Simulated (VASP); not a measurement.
A run of VASP 6.6.1 is set up as follows.

The input POSCAR:

```
La
1.0
    0.0000000000      2.6455000000      2.6455000000
    2.6455000000      0.0000000000      2.6455000000
    2.6455000000      2.6455000000      0.0000000000
La
1
Direct
    0.0000000000      0.0000000000      0.0000000000
```

File INCAR.step1:

```
SYSTEM = La
PREC = Accurate
ENCUT = 550
ISMEAR = 1
SIGMA = 0.1
LREAL = .False.
LASPH = .True.
NELM = 200
NBANDS = 12
GGA = PE
ALGO = Normal
EDIFF = 1E-5
LWAVE = .True.
LCHARG = .False.
GGA_COMPAT = .False.
LMAXMIX = 6
```

The input INCAR.step2:

```
SYSTEM = La
PREC = Accurate
ENCUT = 550
EDIFF = 1E-6
ISMEAR = 1
SIGMA = 0.1
LREAL = .False.
LASPH = .True.
NELM = 200
ALGO = Normal
ISIF = 2
LWAVE = .False.
LCHARG = .False.
METAGGA = R2SCAN
LMIXTAU = .True.
NBANDS = 12
ISTART = 1
GGA_COMPAT = .False.
LMAXMIX = 6
```

KPOINTS

```
Automatic mesh
0
Gamma
  8 8 8
  0 0 0
```

Potentials or basis: VASP PAW PBE potentials, release 64 (La).

The run is started by

```bash
$ cat potpaw_PBE.64/La/POTCAR > POTCAR
$ cp INCAR.step1 INCAR
$ mpirun -np 1 vasp_std > vasp.out
$ cp INCAR.step2 INCAR
$ mpirun -np 1 vasp_std > vasp.out
```

Task: Estimate the pressure.

Result: -0.2 GPa.

Task: What does it give for the band gap on the k mesh?

Result: Zero (an odd number of electrons rules out a gap without spin polarisation).

Caveat: the PAW data sets were made with another functional, which shifts forces and pressure a little; spin-orbit coupling is left out, which moves the levels of the heavy elements.

The r2SCAN single point behind this took 74 s of wall time on one MPI rank of AMD EPYC 7R13 (Zen 3). The host was shared, so the time is rough.
